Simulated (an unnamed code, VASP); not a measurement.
## Two plane-wave programs on C

```xyz
2
Lattice="2.4562 0.0000 0.0000 -1.2281 2.1271 0.0000 0.0000 0.0000 8.5238" Properties=species:S:1:pos:R:3 pbc="T T T"
C     0.0000    1.4181    0.0000
C     1.2281    0.7090    0.0000
```

Alike in both runs: task relaxation of cell and atoms; functional LDA; k mesh 21 × 21 × 6; occupations gaussian, width 0.1 eV; no spin polarisation.

|  | VASP | unnamed code |
| --- | --- | --- |
| version | VASP 6.6.1 | unnamed code |
| potentials or method | VASP PAW LDA potentials, release 64 (C), cutoff 600 eV | scalar-relativistic, plane waves, PAW |
| valence electrons in the cell | 8 | 8 |

|  | VASP | unnamed code | unnamed code less VASP |
| --- | --- | --- | --- |
| gap on the k mesh at the Fermi level, each at its own relaxed structure (eV) | none | none | - |
| relaxed volume (Å³/atom) | 9.31 | 22.07 | +12.756 |
| relaxed cell length with the largest relative difference (Å) | 3.594 | 8.526 | +4.9318 |

LDA's correlation is that of Perdew and Zunger in VASP and of Perdew and Wang (1992) in the unnamed code. A gap of «none» marks a metal or a gap that the smearing closes. One of these differences is far larger than is usual between the two programs; its cause wasn't traced.

Noted on VASP's run: the volume moved by over 15 %.

Run times:

- unnamed code: 15 s of wall time on 1 thread of an Arm Neoverse V2, started by `dft run input.yaml --threads 1 --pin off --max-ram 3072MiB --backend cpu --events-out ev --progress --plain --runs-dir out`.

Each time is that of a single run on a shared host, so it is rough. The unnamed code's time covers its whole relaxation, of 4 steps. The unnamed code was a development build.
